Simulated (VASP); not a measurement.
# Mn (P6_3/mmc) in VASP: a series of runs

Runs on Mn. Level: PBE. Tasks: single point.

Everything below comes from runs of VASP 6.6.1. Logs are shortened: lines on timing, memory, paths and dates and some standing lists are left out, and cuts for length are marked.

## (1) The cell of the first run

The structure is hexagonal, space group P6_3/mmc (No. 194). Conventional cell: a = 2.380 Å, b = 2.380 Å, c = 3.846 Å, α = 90.00°, β = 90.00°, γ = 120.00°. Mn (site symmetry -6m2) has 12 Mn at 2.36 to 2.38 Å within 3.1 Å.

This isn't the form of Mn at room conditions, which is a 58-atom cubic cell.

## (2) Single point, PBE (9.43 Å³/atom)

File INCAR:

```
PREC = Accurate
ENCUT = 520
EDIFF = 1E-7
ISMEAR = -1
SIGMA = 0.1
LREAL = False
LASPH = True
NELM = 60
ALGO = Normal
ISIF = 2
LWAVE = False
LCHARG = False
GGA = PE
NBANDS = 20
```

File KPOINTS:

```
regular mesh
0
Gamma
  24 24 13
```

File POSCAR:

```
Mn
1.0
    2.3799132626      0.0000000000      0.0000000000
   -1.1899566313      2.0610653442      0.0000000000
    0.0000000000      0.0000000000      3.8460235042
Mn
2
Direct
    0.3333333333      0.6666666667      0.2500000000
    0.6666666667      0.3333333333      0.7500000000
```

Potentials or basis: VASP PAW PBE potentials, release 64 (Mn_pv).

On the command line:

```bash
> cat potpaw_PBE.64/Mn_pv/POTCAR > POTCAR
> mpirun -np 1 vasp_std > vasp.out
```

OUTCAR:

```text
PREC = Accurate
   ENCUT = 520
   EDIFF = 1E-7
   ISMEAR = -1
   LREAL = False
   LASPH = True
   NELM = 60
   ISIF = 2
   GGA = PE

 ion  position               nearest neighbor table
   1  0.333  0.667  0.250-   2 2.36   2 2.36   2 2.36   2 2.36   2 2.36   2 2.36
   2  0.667  0.333  0.750-   1 2.36   1 2.36   1 2.36   1 2.36   1 2.36   1 2.36

  LATTYP: Found a hexagonal cell.
 ALAT       =     2.3799132626
 C/A-ratio  =     1.6160351575

  Lattice vectors:

 A1 = (   2.3799132626,   0.0000000000,   0.0000000000)
 A2 = (  -1.1899566313,   2.0610653442,   0.0000000000)
 A3 = (   0.0000000000,   0.0000000000,   3.8460235042)

Analysis of symmetry for initial positions (statically):
=====================================================================
 Subroutine PRICEL returns:
 Original cell was already a primitive cell.

 Routine SETGRP: Setting up the symmetry group for a
 hexagonal supercell.

 Subroutine GETGRP returns: Found 24 space group operations
 (whereof 12 operations were pure point group operations)
 out of a pool of 24 trial point group operations.

The static configuration has the point symmetry D_3d.
 The point group associated with its full space group is D_6h.

Analysis of symmetry for dynamics (positions and initial velocities):
=====================================================================
 Subroutine PRICEL returns:
 Original cell was already a primitive cell.

 Routine SETGRP: Setting up the symmetry group for a
 hexagonal supercell.

 Subroutine GETGRP returns: Found 24 space group operations
 (whereof 12 operations were pure point group operations)
 out of a pool of 24 trial point group operations.

The dynamic configuration has the point symmetry D_3d.
 The point group associated with its full space group is D_6h.

 Subroutine INISYM returns: Found 24 space group operations
 (whereof 12 operations are pure point group operations),
 and found     1 'primitive' translations

----------------------------------------------------------------------------------------

                                     Primitive cell

  volume of cell :      18.8653

  direct lattice vectors                    reciprocal lattice vectors
     2.379913263  0.000000000  0.000000000     0.420183381  0.242592988  0.000000000
    -1.189956631  2.061065344  0.000000000     0.000000000  0.485185976  0.000000000
     0.000000000  0.000000000  3.846023504     0.000000000  0.000000000  0.260008811

  length of vectors
     2.379913263  2.379913263  3.846023504     0.485185976  0.485185976  0.260008811

  position of ions in fractional coordinates (direct lattice)
     0.333333333  0.666666667  0.250000000
     0.666666667  0.333333333  0.750000000

  ion indices of the primitive-cell ions
   primitive index   ion index
                 1           1
                 2           2

----------------------------------------------------------------------------------------

 KPOINTS: regular mesh

Automatic generation of k-mesh.
 Grid dimensions read from file:
 generate k-points for:   24   24   13

 Generating k-lattice:

  Cartesian coordinates                     Fractional coordinates (reciprocal lattice)
     0.017507641  0.010108041  0.000000000     0.041666667  0.000000000  0.000000000
     0.000000000  0.020216082  0.000000000     0.000000000  0.041666667  0.000000000
     0.000000000  0.000000000  0.020000678     0.000000000  0.000000000  0.076923077

  Length of vectors
     0.020216082  0.020216082  0.020000678

  Shift w.r.t. Gamma in fractional coordinates (k-lattice)
     0.000000000  0.000000000  0.000000000

 Subroutine IBZKPT returns following result:
 ===========================================

 Found    427 irreducible k-points:

 Following reciprocal coordinates:
            Coordinates               Weight
  0.000000  0.000000  0.000000      1.000000
  0.041667  0.000000  0.000000      6.000000
  0.083333 -0.000000  0.000000      6.000000
  0.125000 -0.000000  0.000000      6.000000
  0.166667 -0.000000  0.000000      6.000000
  0.208333 -0.000000  0.000000      6.000000
[... 16 lines left out ...]
  0.416667  0.041667  0.000000     12.000000
  0.458333  0.041667  0.000000     12.000000
 [... further k-points ...]
   k-points           NKPTS =    427   k-points in BZ     NKDIM =    427   number of bands    NBANDS=     20
   number of dos      NEDOS =    301   number of ions     NIONS =      2
   total plane-waves  NPLWV =   9720
   dimension x,y,z NGX =    18 NGY =   18 NGZ =   30
   dimension x,y,z NGXF=    36 NGYF=   36 NGZF=   60
   ions per type =               2
   NGX,Y,Z   is equivalent  to a cutoff of  12.57, 12.57, 12.97 a.u.
   NGXF,Y,Z  is equivalent  to a cutoff of  25.15, 25.15, 25.94 a.u.
 SYSTEM =  unknown system
   PREC   = accura    normal or accurate (medium, high low for compatibility)
   ISTART =      0    job   : 0-new  1-cont  2-samecut
   ICHARG =      2    charge: 1-file 2-atom 10-const
   ISPIN  =      1    spin polarized calculation?
   LNONCOLLINEAR =      F non collinear calculations
   LSORBIT =      F    spin-orbit coupling
   LASPH  =      T    aspherical Exc in radial PAW
   ENCUT  =  520.0 eV  38.22 Ry    6.18 a.u.   4.43  4.43  7.15*2*pi/ulx,y,z
   NELM   =     60;   NELMIN=  2; NELMDL= -5     # of ELM steps
   EDIFF  = 0.1E-06   stopping-criterion for ELM
   LREAL  =      F    real-space projection
   EDIFFG = 0.1E-05   stopping-criterion for IOM
   NSW    =      0    number of steps for IOM
   IBRION =     -1    ionic relax: 0-MD 1-quasi-New 2-CG
   NFREE  =      0    steps in history (QN), initial steepest desc. (CG)
   ISIF   =      2    stress and relaxation
   ISYM   =      2    0-nonsym 1-usesym 2-fastsym
   POTIM  = 0.5000    time-step for ionic-motion
   TEBEG  =    0.0;   TEEND  =   0.0 temperature during run
   PSTRESS=    0.0 pullay stress
   NELECT =      26.0000    total number of electrons
   NUPDOWN=      -1.0000    fix difference up-down
   EMIN   =  10.00;   EMAX   =-10.00  energy-range for DOS
   EFERMI =   0.00;   METHOD = LEGACY
   ISMEAR =    -1;   SIGMA  =   0.10  broadening in eV -4-tet -1-fermi 0-gaus
   EFERMI_NEDOS =   21; number of points for ismear=-14 and -15
   IALGO  =     38    algorithm
   IMIX   =      4    mixing-type and parameters
     AMIX     =   0.40;   BMIX     =  1.00
     AMIX_MAG =   1.60;   BMIX_MAG =  1.00
  volume/ion in A,a.u.               =       9.43        63.65
  Fermi-wavevector in a.u.,A,eV,Ry     =   1.821843  3.442785 45.159271  3.319113
  Thomas-Fermi vector in A             =   2.878123
   LORBIT       =      0    0 simple, 1 ext, 2 COOP (PROOUT), +10 PAW based schemes
   GGA     = PE    functional components
   LHFCALC =     F    Hartree Fock is set to
   AEXX    =    0.0000 exact exchange contribution
   IVDW    =     0    specifies the selected vdW correction
   LEPSILON=     F    determine dielectric tensor
   LRPA    =     F    only Hartree local field effects (RPA)
 non-spin polarized calculation
  energy-cutoff  :      520.00
  volume of cell :       18.87
 maximum number of plane-waves:       537
 NGX is ok and might be reduce to    18
   NGX =  9   NGY =  9   NGZ = 15

 number of electron      25.9999973 magnetization

 Free energy of the ion-electron system (eV)
  ---------------------------------------------------
  ext. energy  EPLUGINS =         0.00000000
  ---------------------------------------------------
  free energy    TOTEN  =       -17.59541842 eV

  energy without entropy =      -17.51553575  energy(sigma->0) =      -17.55547708

 E-fermi :  12.3292     XC(G=0): -14.8248

 val. band max:       12.3279637713   @ k =   0.1667  -0.0000   0.0769
 cond. band min:      12.3291718984   @ k =   0.1667   0.0833   0.3077
 fundamental gap:      0.0012081271
 Fermi energy:        12.3291506189

 k-point     1 :       0.0000    0.0000    0.0000
  band No.  band energies     occupation
      1     -36.2089      2.00000
      2     -35.2034      2.00000
      3     -35.2034      2.00000
      4     -35.0483      2.00000
      5     -35.0483      2.00000
      6     -35.0282      2.00000
[... 12 lines left out ...]
     19      23.2417      0.00000
     20      33.9604      0.00000

 k-point     2 :       0.0417    0.0000    0.0000
  band No.  band energies     occupation
      1     -36.2022      2.00000
      2     -35.2181      2.00000
      3     -35.2081      2.00000
      4     -35.0636      2.00000
      5     -35.0503      2.00000
      6     -35.0306      2.00000
[... 12 lines left out ...]
     19      23.2385      0.00000
     20      33.9148      0.00000

 k-point     3 :       0.0833   -0.0000    0.0000
  band No.  band energies     occupation
      1     -36.1825      2.00000
      2     -35.2611      2.00000
      3     -35.2218      2.00000
      4     -35.1082      2.00000
      5     -35.0563      2.00000
      6     -35.0380      2.00000
[... 12 lines left out ...]
     19      23.2298      0.00000
     20      33.6860      0.00000

 k-point     4 :       0.1250   -0.0000    0.0000
  band No.  band energies     occupation
      1     -36.1503      2.00000
      2     -35.3299      2.00000
      3     -35.2433      2.00000
      4     -35.1783      2.00000
      5     -35.0663      2.00000
      6     -35.0503      2.00000
[... 12 lines left out ...]
     19      23.2186      0.00000
     20      33.0080      0.00000

 k-point     5 :       0.1667   -0.0000    0.0000
  band No.  band energies     occupation
      1     -36.1071      2.00000
      2     -35.4199      2.00000
      3     -35.2706      2.00000
      4     -35.2683      2.00000
      5     -35.0797      2.00000
      6     -35.0677      2.00000
[... 12 lines left out ...]
     19      23.2083      0.00000
     20      31.7691      0.00000

 k-point     6 :       0.2083   -0.0000    0.0000
  band No.  band energies     occupation
      1     -36.0543      2.00000
      2     -35.5251      2.00000
      3     -35.3709      2.00000
      4     -35.3018      2.00000
      5     -35.0960      2.00000
      6     -35.0904      2.00000
[... 12 lines left out ...]
     19      23.1992      0.00000
     20      30.2261      0.00000

 k-point     7 :       0.2500   -0.0000    0.0000
  band No.  band energies     occupation
      1     -35.9941      2.00000
      2     -35.6384      2.00000
      3     -35.4787      2.00000
      4     -35.3346      2.00000
      5     -35.1183      2.00000
      6     -35.1139      2.00000
[... 12 lines left out ...]
     19      23.1776      0.00000
     20      28.6245      0.00000
[... 277 lines left out ...]
 k-point    20 :       0.2917    0.0417    0.0000
  band No.  band energies     occupation
      1     -35.8916      2.00000
      2     -35.8047      2.00000
      3     -35.6391      2.00000
      4     -35.3851      2.00000
      5     -35.1710      2.00000
      6     -35.1496      2.00000
[... 12 lines left out ...]
     19      22.9885      0.00000
     20      26.5338      0.00000

 k-point    21 :       0.3333    0.0417    0.0000
  band No.  band energies     occupation
      1     -35.9029      2.00000
      2     -35.8251      2.00000
      3     -35.7254      2.00000
      4     -35.4148      2.00000
      5     -35.2092      2.00000
      6     -35.1666      2.00000
[... 12 lines left out ...]
     19      22.5421      0.00000
     20      25.7518      0.00000

 k-point    22 :       0.3750    0.0417    0.0000
  band No.  band energies     occupation
      1     -35.9830      2.00000
      2     -35.7953      2.00000
      3     -35.7631      2.00000
      4     -35.4386      2.00000
      5     -35.2482      2.00000
      6     -35.1806      2.00000
[... 12 lines left out ...]
     19      23.5968      0.00000
     20      25.6260      0.00000

 k-point    23 :       0.4167    0.0417    0.0000
  band No.  band energies     occupation
      1     -36.0396      2.00000
      2     -35.8444      2.00000
      3     -35.7122      2.00000
      4     -35.4553      2.00000
      5     -35.2827      2.00000
      6     -35.1906      2.00000
[... 12 lines left out ...]
     19      24.5653      0.00000
     20      25.8538      0.00000

 k-point    24 :       0.4583    0.0417    0.0000
  band No.  band energies     occupation
      1     -36.0688      2.00000
      2     -35.8697      2.00000
      3     -35.6821      2.00000
      4     -35.4639      2.00000
      5     -35.3043      2.00000
      6     -35.1958      2.00000
[... 12 lines left out ...]
     19      25.2601      0.00000
     20      26.1028      0.00000

 [... further k-points ...]

------------------------ aborting loop because EDIFF is reached ----------------------------------------

  FORCE on cell =-STRESS in cart. coord.  units (eV):
  Direction    XX          YY          ZZ          XY          YZ          ZX
  --------------------------------------------------------------------------------------
  -------------------------------------------------------------------------------------
  Total        5.5812471      5.5812471      5.5568162      0.0000000      0.0000000      0.0000000
  in kB      473.9985470    473.9985470    471.9236996      0.0000000      0.0000000      0.0000000
  external PRESSURE =     473.3069312 kB  Pullay stress =       0.0000000 kB

 VOLUME and BASIS-vectors are now :
 -----------------------------------------------------------------------------
  energy-cutoff  :      520.00
  volume of cell :       18.87
      direct lattice vectors                 reciprocal lattice vectors
     2.379913263  0.000000000  0.000000000     0.420183381  0.242592988  0.000000000
    -1.189956631  2.061065344  0.000000000     0.000000000  0.485185976  0.000000000
     0.000000000  0.000000000  3.846023504     0.000000000  0.000000000  0.260008811

 POSITION                                       TOTAL-FORCE (eV/Angst)
 -----------------------------------------------------------------------------------
     -0.00000      1.37404      0.96151        -0.000000     -0.000000      0.000000
      1.18996      0.68702      2.88452         0.000000      0.000000      0.000000
 -----------------------------------------------------------------------------------
    total drift:                               -0.000000      0.000000     -0.000000

  FREE ENERGIE OF THE ION-ELECTRON SYSTEM (eV)
  ---------------------------------------------------
  free  energy   TOTEN  =       -17.5954184233 eV

  energy  without entropy=      -17.5155357458  energy(sigma->0) =      -17.55547708
```

Run time: 59 s. Hardware: 1 thread of Intel Xeon 6975P-C (Granite Rapids), shared host; peak memory 0.24 GiB.

What came out:

```yaml
Free_energy: -17.5954 eV
Pressure: 47.3 GPa
Band_gap_on_the_k_mesh: zero (bands 13 and 14 overlap by 2.53 eV)
```

Levels at points of the mesh, in eV from the Fermi level:
| k point | band 11 | band 12 | band 13 | band 14 | band 15 | band 16 |
| --- | --- | --- | --- | --- | --- | --- |
| (0.00, 0.00, 0.00) | -1.17 | -0.59 | -0.59 | 0.03 | 0.03 | 1.01 |
| (0.50, 0.00, 0.00) | -1.42 | -1.09 | -0.48 | 2.17 | 2.36 | 2.44 |

Caveat: the cell stands under pressure; the run has no spin polarisation.

## (3) Single point, PBE (9.86 Å³/atom)

This run uses another cell than the first one, of 9.86 Å³/atom.

File INCAR:

```
SYSTEM = Mn
PREC = Accurate ; ENCUT = 520
EDIFF = 1E-7 ; ISMEAR = -1
SIGMA = 0.1 ; LREAL = .FALSE.
LASPH = .TRUE. ; NELM = 60
ALGO = Normal ; ISIF = 2
LWAVE = .FALSE. ; LCHARG = .FALSE.
GGA = PE ; NBANDS = 20
```

File KPOINTS:

```
Automatic mesh
0
G
  24 24 13
  0 0 0
```

File POSCAR:

```
Mn
1.0
    2.4154395937      0.0000000000      0.0000000000
   -1.2077197968      2.0918320495      0.0000000000
    0.0000000000      0.0000000000      3.9034353043
Mn
2
Direct
    0.3333333333      0.6666666667      0.2500000000
    0.6666666667      0.3333333333      0.7500000000
```

Potentials or basis: VASP PAW PBE potentials, release 64 (Mn_pv).

On the command line:

```bash
> cat potpaw_PBE.64/Mn_pv/POTCAR > POTCAR
> mpirun -np 1 vasp_std > vasp.out
```

Run time: 52 s. Hardware: 1 thread of Intel Xeon 6975P-C (Granite Rapids), shared host; peak memory 0.24 GiB.

Results (log left out):

```yaml
Free_energy: -17.7955 eV
Pressure: 28.0 GPa
Band_gap_on_the_k_mesh: zero (bands 13 and 14 overlap by 2.37 eV)
```

Stress tensor (GPa, compression positive):
```
28.01  0.00  0.00
 0.00 28.01  0.00
 0.00  0.00 27.86
```

Levels at points of the mesh, in eV from the Fermi level:
```tsv
k point	band 9	band 10	band 11	band 12	band 13	band 14	band 15	band 16	band 17	band 18
(0.00, 0.00, 0.00)	-1.09	-1.09	-1.09	-0.55	-0.55	0.03	0.03	0.90	1.81	1.81
(0.50, 0.00, 0.00)	-4.14	-1.40	-1.33	-1.03	-0.45	2.04	2.22	2.29	4.01	6.33
```

Caveat: the cell stands under pressure; the run has no spin polarisation. Spin polarisation is off, so any magnetic state and its effect on volume and gap are missing.
